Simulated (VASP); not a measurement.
Input of a VASP 6.6.1 run:

INCAR

```
PREC     = Accurate       # precision mode
ENCUT    = 400            # plane-wave cutoff, eV
EDIFF    = 1E-6           # SCF threshold, eV
ISMEAR   = -1             # smearing method
SIGMA    = 0.1            # smearing width, eV
LREAL    = F              # projectors in reciprocal space
LASPH    = T              # aspherical terms in the spheres
NELM     = 120            # most SCF steps
ALGO     = Normal         # electronic algorithm
ISIF     = 2              # what is computed and relaxed
LWAVE    = F              # write WAVECAR
LCHARG   = F              # write CHGCAR
GGA      = PE             # functional
NBANDS   = 44             # bands
GGA_COMPAT= F
```

Contents of KPOINTS:

```
Automatic mesh
0
Gamma
  2 2 1
```

The input POSCAR:

```
CaBr
1.0
    4.0841500000      0.0000000000      0.0000000000
   -4.0841500000      7.0739553057      0.0000000000
    0.0000000000      0.0000000000      9.6721300000
Ca Br
4 4
Direct
    0.3251292539      0.3200657768      0.3443626171
    0.6788363689      0.1734171262      0.8418134372
    0.3327325147      0.8285561255      0.3391870250
    0.6606272229      0.6676619792      0.8427186152
    0.3263303564      0.3335002694      0.0349701669
    0.6646979045      0.1653372052      0.5340529956
    0.3326696808      0.8341409784      0.0316096868
    0.6776436301      0.6721871703      0.5342967888
```

Potentials or basis: VASP PAW PBE potentials, release 64 (Ca_sv, Br).

Launch:

```bash
$ cat potpaw_PBE.64/Ca_sv/POTCAR potpaw_PBE.64/Br/POTCAR > POTCAR
$ mpirun -np 1 vasp_std > vasp.out
```

Question: What does it give for the pressure?

Answer: 0.5 GPa.

Question: Estimate the band gap on the k mesh.

Answer: Zero (bands 34 and 35 overlap by 0.23 eV).

Forces in eV/Å, atoms in the order of the input:
```
Ca  -0.037  0.217 -0.188
Ca  -0.077 -0.090 -0.133
Ca   0.004  0.040 -0.087
Ca   0.050 -0.071 -0.178
Br   0.061  0.064  0.170
Br   0.039 -0.098  0.189
Br  -0.027  0.068  0.134
Br  -0.014 -0.131  0.093
```

Caveat: the k points lie up to 0.77 Å⁻¹ apart.

Cost: the PBE single point behind this (8 atoms in its input) took 49 s of wall time on one MPI rank of Intel Xeon Platinum 8259CL (Skylake/Cascade Lake). The host was shared, so the time is rough.
